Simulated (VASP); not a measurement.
# AlCo (CsCl type) (Pm-3m) in VASP: a series of runs

AlCo (CsCl type) is run at these levels: PBE; tasks: single point, relaxation of cell and atoms.

All numbers are computed with VASP 6.6.1; they aren't measurements. Logs are shortened: lines on timing, memory, paths and dates and some standing lists are left out, and cuts for length are marked.

**1. The cell of the first run**

It takes space group Pm-3m (No. 221, cubic). The conventional cell has a = 2.853 Å, b = 2.853 Å, c = 2.853 Å, α = 90.00°, β = 90.00°, γ = 90.00°. Within 3.3 Å of Co (site symmetry m-3m) lie 8 Al at 2.47 Å and 6 Co at 2.85 Å. Al (site symmetry m-3m) has 8 Co at 2.47 Å and 6 Al at 2.85 Å within 3.3 Å.

**2. Single point, PBE**

Contents of INCAR:

```
SYSTEM = AlCo
ALGO = Normal
EDIFF = 1E-6
ENCUT = 520
GGA = PE
ISIF = 2
ISMEAR = -1
LASPH = .True.
LCHARG = .False.
LREAL = .False.
LWAVE = .False.
NBANDS = 13
NELM = 100
PREC = Accurate
SIGMA = 0.1
```

Contents of KPOINTS:

```
k-points
0
Gamma
  14 14 14
  0 0 0
```

Contents of POSCAR:

```
AlCo
1.0
    2.8526159840      0.0000000000      0.0000000000
    0.0000000000      2.8526159840      0.0000000000
    0.0000000000      0.0000000000      2.8526159840
Co Al
1 1
Direct
    0.0000000000      0.0000000000      0.0000000000
    0.5000000000      0.5000000000      0.5000000000
```

Potentials or basis: VASP PAW PBE potentials, release 64 (Co, Al).

The run is started by

```console
$ cat potpaw_PBE.64/Co/POTCAR potpaw_PBE.64/Al/POTCAR > POTCAR
$ mpirun -np 1 vasp_std > vasp.out
```

OUTCAR:

```text
SYSTEM = AlCo
   EDIFF = 1E-6
   ENCUT = 520
   GGA = PE
   ISIF = 2
   ISMEAR = -1
   LASPH = .True.
   LREAL = .False.
   NELM = 100
   PREC = Accurate

 ion  position               nearest neighbor table
   1  0.000  0.000  0.000-   2 2.47   2 2.47   2 2.47   2 2.47   2 2.47   2 2.47   2 2.47   2 2.47

   2  0.500  0.500  0.500-   1 2.47   1 2.47   1 2.47   1 2.47   1 2.47   1 2.47   1 2.47   1 2.47

  LATTYP: Found a simple cubic cell.
 ALAT       =     2.8526159840

  Lattice vectors:

 A1 = (   2.8526159840,   0.0000000000,   0.0000000000)
 A2 = (   0.0000000000,   2.8526159840,   0.0000000000)
 A3 = (   0.0000000000,   0.0000000000,   2.8526159840)

Analysis of symmetry for initial positions (statically):
=====================================================================
 Subroutine PRICEL returns:
 Original cell was already a primitive cell.

 Routine SETGRP: Setting up the symmetry group for a
 simple cubic supercell.

 Subroutine GETGRP returns: Found 48 space group operations
 (whereof 48 operations were pure point group operations)
 out of a pool of 48 trial point group operations.

The static configuration has the point symmetry O_h .

Analysis of symmetry for dynamics (positions and initial velocities):
=====================================================================
 Subroutine PRICEL returns:
 Original cell was already a primitive cell.

 Routine SETGRP: Setting up the symmetry group for a
 simple cubic supercell.

 Subroutine GETGRP returns: Found 48 space group operations
 (whereof 48 operations were pure point group operations)
 out of a pool of 48 trial point group operations.

The dynamic configuration has the point symmetry O_h .

 Subroutine INISYM returns: Found 48 space group operations
 (whereof 48 operations are pure point group operations),
 and found     1 'primitive' translations

----------------------------------------------------------------------------------------

                                     Primitive cell

  volume of cell :      23.2129

  direct lattice vectors                    reciprocal lattice vectors
     2.852615984  0.000000000  0.000000000     0.350555422  0.000000000  0.000000000
     0.000000000  2.852615984  0.000000000     0.000000000  0.350555422  0.000000000
     0.000000000  0.000000000  2.852615984     0.000000000  0.000000000  0.350555422

  length of vectors
     2.852615984  2.852615984  2.852615984     0.350555422  0.350555422  0.350555422

  position of ions in fractional coordinates (direct lattice)
     0.000000000  0.000000000  0.000000000
     0.500000000  0.500000000  0.500000000

  ion indices of the primitive-cell ions
   primitive index   ion index
                 1           1
                 2           2

----------------------------------------------------------------------------------------

 KPOINTS: k-points

Automatic generation of k-mesh.
 Grid dimensions read from file:
 generate k-points for:   14   14   14

 Generating k-lattice:

  Cartesian coordinates                     Fractional coordinates (reciprocal lattice)
     0.025039673  0.000000000  0.000000000     0.071428571  0.000000000  0.000000000
     0.000000000  0.025039673  0.000000000     0.000000000  0.071428571  0.000000000
     0.000000000  0.000000000  0.025039673     0.000000000  0.000000000  0.071428571

  Length of vectors
     0.025039673  0.025039673  0.025039673

  Shift w.r.t. Gamma in fractional coordinates (k-lattice)
     0.000000000  0.000000000  0.000000000

 Subroutine IBZKPT returns following result:
 ===========================================

 Found    120 irreducible k-points:

 Following reciprocal coordinates:
            Coordinates               Weight
  0.000000  0.000000  0.000000      1.000000
  0.071429  0.000000  0.000000      6.000000
  0.142857  0.000000  0.000000      6.000000
  0.214286  0.000000  0.000000      6.000000
  0.285714  0.000000  0.000000      6.000000
  0.357143  0.000000  0.000000      6.000000
[... 16 lines left out ...]
  0.285714  0.214286  0.000000     24.000000
  0.357143  0.214286  0.000000     24.000000
 [... further k-points ...]
   k-points           NKPTS =    120   k-points in BZ     NKDIM =    120   number of bands    NBANDS=     13
   number of dos      NEDOS =    301   number of ions     NIONS =      2
   total plane-waves  NPLWV =  13824
   dimension x,y,z NGX =    24 NGY =   24 NGZ =   24
   dimension x,y,z NGXF=    48 NGYF=   48 NGZF=   48
   ions per type =               1   1
   NGX,Y,Z   is equivalent  to a cutoff of  13.99, 13.99, 13.99 a.u.
   NGXF,Y,Z  is equivalent  to a cutoff of  27.97, 27.97, 27.97 a.u.
 SYSTEM =  AlCo
   PREC   = accura    normal or accurate (medium, high low for compatibility)
   ISTART =      0    job   : 0-new  1-cont  2-samecut
   ICHARG =      2    charge: 1-file 2-atom 10-const
   ISPIN  =      1    spin polarized calculation?
   LNONCOLLINEAR =      F non collinear calculations
   LSORBIT =      F    spin-orbit coupling
   LASPH  =      T    aspherical Exc in radial PAW
   ENCUT  =  520.0 eV  38.22 Ry    6.18 a.u.   5.30  5.30  5.30*2*pi/ulx,y,z
   NELM   =    100;   NELMIN=  2; NELMDL= -5     # of ELM steps
   EDIFF  = 0.1E-05   stopping-criterion for ELM
   LREAL  =      F    real-space projection
   EDIFFG = 0.1E-04   stopping-criterion for IOM
   NSW    =      0    number of steps for IOM
   IBRION =     -1    ionic relax: 0-MD 1-quasi-New 2-CG
   NFREE  =      0    steps in history (QN), initial steepest desc. (CG)
   ISIF   =      2    stress and relaxation
   ISYM   =      2    0-nonsym 1-usesym 2-fastsym
   POTIM  = 0.5000    time-step for ionic-motion
   TEBEG  =    0.0;   TEEND  =   0.0 temperature during run
   PSTRESS=    0.0 pullay stress
   NELECT =      12.0000    total number of electrons
   NUPDOWN=      -1.0000    fix difference up-down
   EMIN   =  10.00;   EMAX   =-10.00  energy-range for DOS
   EFERMI =   0.00;   METHOD = LEGACY
   ISMEAR =    -1;   SIGMA  =   0.10  broadening in eV -4-tet -1-fermi 0-gaus
   EFERMI_NEDOS =   21; number of points for ismear=-14 and -15
   IALGO  =     38    algorithm
   IMIX   =      4    mixing-type and parameters
     AMIX     =   0.40;   BMIX     =  1.00
     AMIX_MAG =   1.60;   BMIX_MAG =  1.00
  volume/ion in A,a.u.               =      11.61        78.32
  Fermi-wavevector in a.u.,A,eV,Ry     =   1.313889  2.482890 23.487788  1.726304
  Thomas-Fermi vector in A             =   2.444180
   LORBIT       =      0    0 simple, 1 ext, 2 COOP (PROOUT), +10 PAW based schemes
   GGA     = PE    functional components
   LHFCALC =     F    Hartree Fock is set to
   AEXX    =    0.0000 exact exchange contribution
   IVDW    =     0    specifies the selected vdW correction
   LEPSILON=     F    determine dielectric tensor
   LRPA    =     F    only Hartree local field effects (RPA)
 non-spin polarized calculation
  energy-cutoff  :      520.00
  volume of cell :       23.21
 maximum number of plane-waves:       640
 NGX is ok and might be reduce to    24
   NGX = 11   NGY = 11   NGZ = 11

 number of electron      11.9999996 magnetization

 Free energy of the ion-electron system (eV)
  ---------------------------------------------------
  ext. energy  EPLUGINS =         0.00000000
  ---------------------------------------------------
  free energy    TOTEN  =       -12.00304721 eV

  energy without entropy =      -11.97397754  energy(sigma->0) =      -11.98851238

 E-fermi :  10.4894     XC(G=0): -12.2518

 val. band max:       10.4667651395   @ k =   0.4286   0.4286   0.0000
 cond. band min:      10.5097537902   @ k =   0.4286   0.4286   0.0714
 fundamental gap:      0.0429886508
 Fermi energy:        10.4894013717

 k-point     1 :       0.0000    0.0000    0.0000
  band No.  band energies     occupation
      1      -0.5179      2.00000
      2       7.5906      2.00000
      3       7.5906      2.00000
      4       9.6973      1.99927
      5       9.6973      1.99927
      6       9.6973      1.99927
      7      16.4892      0.00000
      8      16.4892      0.00000
      9      16.4892      0.00000
     10      19.2606      0.00000
     11      19.2606      0.00000
     12      25.6376      0.00000
     13      32.1226      0.00000

 k-point     2 :       0.0714    0.0000    0.0000
  band No.  band energies     occupation
      1      -0.4213      2.00000
      2       7.5810      2.00000
      3       7.6174      2.00000
      4       9.6453      1.99957
      5       9.6453      1.99957
      6       9.7027      1.99923
      7      15.5680      0.00000
      8      16.6242      0.00000
      9      16.6242      0.00000
     10      19.2485      0.00000
     11      20.1102      0.00000
     12      25.9518      0.00000
     13      31.0333      0.00000

 k-point     3 :       0.1429    0.0000    0.0000
  band No.  band energies     occupation
      1      -0.1333      2.00000
      2       7.5240      2.00000
      3       7.6935      2.00000
      4       9.5062      1.99989
      5       9.5062      1.99989
      6       9.7180      1.99911
      7      14.0343      0.00000
      8      17.0133      0.00000
      9      17.0133      0.00000
     10      19.2126      0.00000
     11      21.3991      0.00000
     12      26.9412      0.00000
     13      29.3061      0.00000

 k-point     4 :       0.2143    0.0000    0.0000
  band No.  band energies     occupation
      1       0.3411      2.00000
      2       7.3285      2.00000
      3       7.8066      2.00000
      4       9.3195      1.99998
      5       9.3195      1.99998
      6       9.7401      1.99889
      7      12.6242      0.00000
      8      17.6190      0.00000
      9      17.6190      0.00000
     10      19.1555      0.00000
     11      22.4562      0.00000
     12      27.5782      0.00000
     13      27.5782      0.00000

 k-point     5 :       0.2857    0.0000    0.0000
  band No.  band energies     occupation
      1       0.9932      2.00000
      2       6.8517      2.00000
      3       7.9367      2.00000
      4       9.1287      2.00000
      5       9.1287      2.00000
      6       9.7648      1.99858
      7      11.5873      0.00003
      8      18.4010      0.00000
      9      18.4010      0.00000
     10      19.0840      0.00000
     11      23.3147      0.00000
     12      25.9407      0.00000
     13      25.9407      0.00000
[... 257 lines left out ...]
 k-point    22 :       0.2143    0.2143    0.0000
  band No.  band energies     occupation
      1       1.1709      2.00000
      2       7.6263      2.00000
      3       7.6347      2.00000
      4       8.8885      2.00000
      5       9.3271      1.99998
      6       9.4413      1.99994
      7      12.7618      0.00000
      8      14.1725      0.00000
      9      18.6895      0.00000
     10      20.4010      0.00000
     11      23.5704      0.00000
     12      25.6936      0.00000
     13      27.9109      0.00000

 k-point    23 :       0.2857    0.2143    0.0000
  band No.  band energies     occupation
      1       1.7969      2.00000
      2       7.2121      2.00000
      3       7.8262      2.00000
      4       8.7712      2.00000
      5       9.1881      2.00000
      6       9.4337      1.99995
      7      11.9276      0.00000
      8      14.3754      0.00000
      9      19.4357      0.00000
     10      19.9026      0.00000
     11      22.8041      0.00000
     12      26.4877      0.00000
     13      26.9141      0.00000

 k-point    24 :       0.3571    0.2143    0.0000
  band No.  band energies     occupation
      1       2.5736      2.00000
      2       6.4904      2.00000
      3       8.0327      2.00000
      4       8.7030      2.00000
      5       9.0413      2.00000
      6       9.4583      1.99993
      7      11.1931      0.00176
      8      14.9890      0.00000
      9      18.9225      0.00000
     10      20.3230      0.00000
     11      22.6519      0.00000
     12      25.0342      0.00000
     13      27.3162      0.00000

 [... further k-points ...]

------------------------ aborting loop because EDIFF is reached ----------------------------------------

  FORCE on cell =-STRESS in cart. coord.  units (eV):
  Direction    XX          YY          ZZ          XY          YZ          ZX
  --------------------------------------------------------------------------------------
  -------------------------------------------------------------------------------------
  Total        0.0004972      0.0004972      0.0004972     -0.0000000     -0.0000000     -0.0000000
  in kB        0.0343174      0.0343174      0.0343174     -0.0000000     -0.0000000     -0.0000000
  external PRESSURE =       0.0343174 kB  Pullay stress =       0.0000000 kB

 VOLUME and BASIS-vectors are now :
 -----------------------------------------------------------------------------
  energy-cutoff  :      520.00
  volume of cell :       23.21
      direct lattice vectors                 reciprocal lattice vectors
     2.852615984  0.000000000  0.000000000     0.350555422  0.000000000  0.000000000
     0.000000000  2.852615984  0.000000000     0.000000000  0.350555422  0.000000000
     0.000000000  0.000000000  2.852615984     0.000000000  0.000000000  0.350555422

 POSITION                                       TOTAL-FORCE (eV/Angst)
 -----------------------------------------------------------------------------------
      0.00000      0.00000      0.00000         0.000000      0.000000      0.000000
      1.42631      1.42631      1.42631         0.000000      0.000000      0.000000
 -----------------------------------------------------------------------------------
    total drift:                                0.000000      0.000000      0.000000

  FREE ENERGIE OF THE ION-ELECTRON SYSTEM (eV)
  ---------------------------------------------------
  free  energy   TOTEN  =       -12.0030472145 eV

  energy  without entropy=      -11.9739775421  energy(sigma->0) =      -11.98851238
```

It took 24 s on 1 thread of Intel Xeon 8259CL, shared host; peak memory 0.17 GiB.

Results:

```yaml
Free_energy: -12.0030 eV
Pressure: 0.0 GPa
Band_gap_on_the_k_mesh: zero (bands 6 and 7 overlap by 2.63 eV)
```

Levels at points of the mesh, in eV from the Fermi level:
| k point | band 3 | band 4 | band 5 | band 6 | band 7 | band 8 | band 9 | band 10 |
| --- | --- | --- | --- | --- | --- | --- | --- | --- |
| (0.00, 0.00, 0.00) | -2.90 | -0.79 | -0.79 | -0.79 | 6.00 | 6.00 | 6.00 | 8.77 |
| (0.50, 0.00, 0.00) | -2.31 | -1.66 | -1.66 | -0.68 | 0.22 | 8.44 | 10.64 | 10.64 |
| (0.50, 0.50, 0.00) | -2.62 | -2.62 | -1.45 | -1.45 | -0.19 | 2.46 | 3.48 | 12.76 |
| (0.50, 0.50, 0.50) | -3.88 | -0.15 | -0.15 | 2.44 | 2.44 | 2.44 | 4.13 | 5.35 |

Caveat: the run has no spin polarisation. Spin polarisation is off, so any magnetic state and its effect on volume and gap are missing.

[end of part 1 of 2]
